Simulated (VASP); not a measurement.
# TiCo (Pm-3m) in VASP: single point with PBE+U

Aim: the single point of TiCo with PBE+U.

All numbers are computed with VASP 6.6.1; they aren't measurements. Logs are shortened: lines on timing, memory, paths and dates and some standing lists are left out, and cuts for length are marked.

**1. The cell of the first run**

Symmetry: Pm-3m, No. 221, cubic system. The conventional cell has a = 2.986 Å, b = 2.986 Å, c = 2.986 Å, α = 90.00°, β = 90.00°, γ = 90.00°. Ti (site symmetry m-3m) has 8 Co at 2.59 Å and 6 Ti at 2.99 Å within 3.4 Å. Within 3.4 Å of Co (site symmetry m-3m) lie 8 Ti at 2.59 Å and 6 Co at 2.99 Å.

**2. Single point, PBE+U, collinear spin, ferromagnetic start**

The input, INCAR:

```
SYSTEM = TiCo
ALGO = Normal
EDIFF = 1E-6
ENCUT = 690
GGA = PE
GGA_COMPAT = .False.
ISIF = 2
ISMEAR = 0
ISPIN = 2
LASPH = .True.
LCHARG = .True.
LDAU = .True.
LDAUJ = 0.98 0
LDAUL = 2 -1
LDAUPRINT = 1
LDAUTYPE = 1
LDAUU = 3.1 0
LELF = .True.
LMAXMIX = 4
LORBIT = 11
LREAL = .False.
LVHAR = .True.
LWAVE = .False.
MAGMOM = 0 0.6
NBANDS = 26
NELM = 200
PREC = Accurate
SIGMA = 0.1
```

The input, KPOINTS:

```
k-points
0
Gamma
  4 4 4
  0 0 0
```

The input, POSCAR:

```
TiCo
1.0
    2.9861109900      0.0000000000      0.0000000000
    0.0000000000      2.9861109900      0.0000000000
    0.0000000000      0.0000000000      2.9861109900
Ti Co
1 1
Direct
    0.0000000000      0.0000000000      0.0000000000
    0.5000000000      0.5000000000      0.5000000000
```

Potentials or basis: VASP PAW PBE potentials, release 64 (Ti_sv, Co_sv).

Launch:

```
$ cat potpaw_PBE.64/Ti_sv/POTCAR potpaw_PBE.64/Co_sv/POTCAR > POTCAR
$ mpirun -np 1 vasp_std > vasp.out
```

OUTCAR:

```text
SYSTEM = TiCo
   EDIFF = 1E-6
   ENCUT = 690
   GGA = PE
   ISIF = 2
   ISMEAR = 0
   ISPIN = 2
   LASPH = .True.
   LORBIT = 11
   LREAL = .False.
   NELM = 200
   PREC = Accurate

 ion  position               nearest neighbor table
   1  0.000  0.000  0.000-   2 2.59   2 2.59   2 2.59   2 2.59   2 2.59   2 2.59   2 2.59   2 2.59

   2  0.500  0.500  0.500-   1 2.59   1 2.59   1 2.59   1 2.59   1 2.59   1 2.59   1 2.59   1 2.59

  LATTYP: Found a simple cubic cell.
 ALAT       =     2.9861109900

  Lattice vectors:

 A1 = (   2.9861109900,   0.0000000000,   0.0000000000)
 A2 = (   0.0000000000,   2.9861109900,   0.0000000000)
 A3 = (   0.0000000000,   0.0000000000,   2.9861109900)

Analysis of symmetry for initial positions (statically):
=====================================================================
 Subroutine PRICEL returns:
 Original cell was already a primitive cell.

 Routine SETGRP: Setting up the symmetry group for a
 simple cubic supercell.

 Subroutine GETGRP returns: Found 48 space group operations
 (whereof 48 operations were pure point group operations)
 out of a pool of 48 trial point group operations.

The static configuration has the point symmetry O_h .

Analysis of symmetry for dynamics (positions and initial velocities):
=====================================================================
 Subroutine PRICEL returns:
 Original cell was already a primitive cell.

 Routine SETGRP: Setting up the symmetry group for a
 simple cubic supercell.

 Subroutine GETGRP returns: Found 48 space group operations
 (whereof 48 operations were pure point group operations)
 out of a pool of 48 trial point group operations.

The dynamic configuration has the point symmetry O_h .

Analysis of structural, dynamic, and magnetic symmetry:
=====================================================================
 Subroutine PRICEL returns:
 Original cell was already a primitive cell.

 Routine SETGRP: Setting up the symmetry group for a
 simple cubic supercell.

 Subroutine GETGRP returns: Found 48 space group operations
 (whereof 48 operations were pure point group operations)
[... 156 lines left out ...]
  o =  0.2065  v =  0.0000  0.0000  0.0000  0.0000  0.0000  1.0000 -0.0001 -0.0000 -0.0000  0.0000      0.0000  0.0000  0.0000  0.0000  0.0000  0.0000  0.0000  0.0000  0.0000  0.0000
  o =  0.2065  v =  0.0000  0.0000  0.0000  0.0000  0.0000 -0.0000 -0.0000  0.0000 -1.0000 -0.0000      0.0000  0.0000  0.0000  0.0000  0.0000  0.0000  0.0000  0.0000  0.0000  0.0000
  o =  0.2065  v =  0.0000  0.0000  0.0000  0.0000  0.0000 -0.0001 -1.0000  0.0000  0.0000  0.0000      0.0000  0.0000  0.0000  0.0000  0.0000  0.0000  0.0000  0.0000  0.0000  0.0000
  o =  0.2114  v =  1.0000 -0.0001 -0.0000 -0.0000  0.0000  0.0000  0.0000  0.0000  0.0000  0.0000      0.0000  0.0000  0.0000  0.0000  0.0000  0.0000  0.0000  0.0000  0.0000  0.0000
  o =  0.2114  v = -0.0000  0.0559  0.0000 -0.9984 -0.0000  0.0000  0.0000  0.0000  0.0000  0.0000      0.0000  0.0000  0.0000  0.0000  0.0000  0.0000  0.0000  0.0000  0.0000  0.0000
  o =  0.2114  v = -0.0001 -0.9984  0.0000 -0.0559  0.0000  0.0000  0.0000  0.0000  0.0000  0.0000      0.0000  0.0000  0.0000  0.0000  0.0000  0.0000  0.0000  0.0000  0.0000  0.0000

 number of electron      29.0000026 magnetization       0.6285447

 Free energy of the ion-electron system (eV)
  ---------------------------------------------------
  ext. energy  EPLUGINS =         0.00000000
  ---------------------------------------------------
  free energy    TOTEN  =       -14.22035153 eV

  energy without entropy =      -14.20624624  energy(sigma->0) =      -14.21329888

 E-fermi :  10.9909     XC(G=0): -12.7836

 val. band max:       10.9709030769   @ k =   0.5000   0.2500   0.2500
 cond. band min:      11.0528526654   @ k =   0.5000   0.2500   0.0000
 fundamental gap:      0.0819495885
 Fermi energy:        10.9908646168

 spin component 1

 k-point     1 :       0.0000    0.0000    0.0000
  band No.  band energies     occupation
      1     -84.6389      1.00000
      2     -47.9052      1.00000
      3     -47.9052      1.00000
      4     -47.9052      1.00000
      5     -46.9153      1.00000
      6     -22.9854      1.00000
[... 279 lines left out ...]
     25      20.5000      0.00000
     26      24.2020      0.00000
 Fermi energy:        10.9908646168

 spin component 2

 k-point     1 :       0.0000    0.0000    0.0000
  band No.  band energies     occupation
      1     -83.7439      1.00000
      2     -47.0322      1.00000
      3     -47.0322      1.00000
      4     -47.0322      1.00000
      5     -46.9805      1.00000
      6     -23.0513      1.00000
[... 279 lines left out ...]
     25      20.5620      0.00000
     26      24.1104      0.00000

------------------------ aborting loop because EDIFF is reached ----------------------------------------

  FORCE on cell =-STRESS in cart. coord.  units (eV):
  Direction    XX          YY          ZZ          XY          YZ          ZX
  --------------------------------------------------------------------------------------
  -------------------------------------------------------------------------------------
  Total        0.3120723      0.3120723      0.3120723     -0.0000000      0.0000000     -0.0000000
  in kB       18.7779384     18.7779384     18.7779384     -0.0000000      0.0000000     -0.0000000
  external PRESSURE =      18.7779384 kB  Pullay stress =       0.0000000 kB

 VOLUME and BASIS-vectors are now :
 -----------------------------------------------------------------------------
  energy-cutoff  :      690.00
  volume of cell :       26.63
      direct lattice vectors                 reciprocal lattice vectors
     2.986110990  0.000000000  0.000000000     0.334883735  0.000000000  0.000000000
     0.000000000  2.986110990  0.000000000     0.000000000  0.334883735  0.000000000
     0.000000000  0.000000000  2.986110990     0.000000000  0.000000000  0.334883735

 POSITION                                       TOTAL-FORCE (eV/Angst)
 -----------------------------------------------------------------------------------
      0.00000      0.00000      0.00000         0.000000      0.000000      0.000000
      1.49306      1.49306      1.49306         0.000000      0.000000      0.000000
 -----------------------------------------------------------------------------------
    total drift:                                0.000000      0.000000      0.000000

  FREE ENERGIE OF THE ION-ELECTRON SYSTEM (eV)
  ---------------------------------------------------
  free  energy   TOTEN  =       -14.2203515270 eV

  energy  without entropy=      -14.2062462383  energy(sigma->0) =      -14.21329888

 total charge

# of ion       s       p       d       tot
------------------------------------------
    1        2.258   6.188   1.782  10.228
    2        2.268   6.101   6.763  15.132
--------------------------------------------------
tot          4.526  12.289   8.545  25.360

 magnetization (x)

# of ion       s       p       d       tot
------------------------------------------
    1       -0.004  -0.011  -0.071  -0.086
    2        0.018  -0.000   0.729   0.747
--------------------------------------------------
tot          0.014  -0.011   0.658   0.661
```

OSZICAR:

```text
N       E                     dE             d eps       ncg     rms          rms(c)
DAV:   1     0.470488942667E+03    0.47049E+03   -0.17883E+04  1264   0.286E+03
DAV:   2     0.212188683029E+02   -0.44927E+03   -0.42511E+03  1406   0.747E+02
[... 39 lines left out ...]
DAV:  42    -0.142201850386E+02   -0.79258E-04   -0.14072E-04  1528   0.949E-02    0.627E-02
DAV:  43    -0.142202592975E+02   -0.74259E-04   -0.24638E-04  1620   0.122E-01    0.511E-02
DAV:  44    -0.142203237284E+02   -0.64431E-04   -0.24072E-04  1550   0.117E-01    0.477E-02
DAV:  45    -0.142203598186E+02   -0.36090E-04   -0.42854E-05  1532   0.458E-02    0.484E-02
DAV:  46    -0.142203510680E+02    0.87507E-05   -0.92186E-06  1078   0.294E-02    0.483E-02
DAV:  47    -0.142203515270E+02   -0.45903E-06   -0.23778E-07   520   0.724E-03
   1 F= -.14220352E+02 E0= -.14213299E+02  d E =-.141053E-01  mag=     0.6286
```

Run time: 2.6 min. Hardware: 1 thread of Intel Xeon Platinum 8259CL at 2.50GHz (Skylake/Cascade Lake), shared host; peak memory 0.18 GiB.

What came out:

```yaml
Free_energy: -14.2204 eV
Pressure: 1.9 GPa
Net_moment: 0.63 μB per cell
Site_moments: Ti -0.09; Co +0.75 μB
Valence_electrons_inside_the_program's_atomic_spheres: Ti 10.23; Co 15.13
```

Levels at points of the mesh, in eV from the Fermi level:
Spin up:
| k point | band 12 | band 13 | band 14 | band 15 | band 16 | band 17 |
| --- | --- | --- | --- | --- | --- | --- |
| (0.00, 0.00, 0.00) | -1.86 | -1.86 | -1.86 | 0.61 | 0.61 | 2.57 |
| (0.50, 0.00, 0.00) | -1.99 | -1.99 | -1.49 | -0.62 | -0.59 | 0.53 |
| (0.50, 0.50, 0.00) | -2.75 | -1.37 | -0.74 | 0.26 | 0.26 | 1.20 |
| (0.50, 0.50, 0.50) | -2.26 | -2.26 | -2.26 | -1.34 | -1.34 | 3.32 |
Spin down:
| k point | band 12 | band 13 | band 14 | band 15 | band 16 | band 17 |
| --- | --- | --- | --- | --- | --- | --- |
| (0.00, 0.00, 0.00) | -1.41 | -1.41 | -1.41 | 0.91 | 0.91 | 2.65 |
| (0.50, 0.00, 0.00) | -1.51 | -1.51 | -0.98 | -0.91 | 0.40 | 0.54 |
| (0.50, 0.50, 0.00) | -2.40 | -0.17 | 0.14 | 0.21 | 0.21 | 1.18 |
| (0.50, 0.50, 0.50) | -2.25 | -2.25 | -2.25 | -0.13 | -0.13 | 3.05 |

Eigenvalues of the final occupation matrices:
| site | spin | trace | eigenvalues |
| --- | --- | --- | --- |
| site 1 d | 1 | 0.87 | 0.12 0.12 0.21 0.21 0.21 |
| site 1 d | 2 | 0.94 | 0.16 0.16 0.21 0.21 0.21 |

Caveat: the k points lie up to 0.53 Å⁻¹ apart; the U is typed as a test and isn't derived for this compound.
